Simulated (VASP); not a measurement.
Here is a VASP 6.6.1 calculation.

Contents of INCAR:

```
ALGO = Normal ; EDIFF = 1E-7
ENCUT = 520 ; ISIF = 2
ISMEAR = -1 ; LASPH = T
LCHARG = T ; LELF = T
LREAL = F ; LVHAR = T
LWAVE = F ; NBANDS = 56
NELM = 80 ; PREC = Accurate
SIGMA = 0.05
```

The input KPOINTS:

```
k-points
0
Gamma
  5 6 5
```

Contents of POSCAR:

```
HfO2
1.0
    5.2194633600      0.0000000000      0.0000000000
    0.0000000000      5.0047636900      0.0000000000
    0.0000000000      0.0000000000      5.0326850500
Hf O
4 8
Direct
    0.9669940000      0.7325208200      0.7414403500
    0.5330060000      0.7325208200      0.2414403500
    0.4669940000      0.2674791800      0.7414403500
    0.0330060000      0.2674791800      0.2414403500
    0.6321274500      0.9286454000      0.8792672600
    0.8678725500      0.9286454000      0.3792672600
    0.2339485200      0.5398830500      0.4922923900
    0.2660514800      0.5398830500      0.9922923900
    0.7660514800      0.4601169500      0.9922923900
    0.7339485200      0.4601169500      0.4922923900
    0.1321274500      0.0713546000      0.8792672600
    0.3678725500      0.0713546000      0.3792672600
```

Potentials or basis: VASP PAW LDA potentials, release 64 (Hf_pv, O).

The run is started by

```sh
$ cat potpaw_LDA.64/Hf_pv/POTCAR potpaw_LDA.64/O/POTCAR > POTCAR
$ mpirun -np 1 vasp_std > vasp.out
```

Question: What does it give for the pressure?

Answer: -7.5 GPa.

Question: Estimate the band gap on the k mesh.

Answer: 4.25 eV (least direct gap 4.47 eV).

Stress tensor (GPa, compression positive):
```
-7.55  0.00  0.00
 0.00 -7.45  0.00
 0.00  0.00 -7.43
```

Caveat: the cell stands under tension; spin-orbit coupling is left out, which moves the levels of the heavy elements. A k mesh can miss the band edges.

Timing: the LDA single point behind this (12 atoms in its input) needed 4.9 min of wall time on one MPI rank of Intel Xeon 6975P-C (Granite Rapids). The host was shared with other jobs.
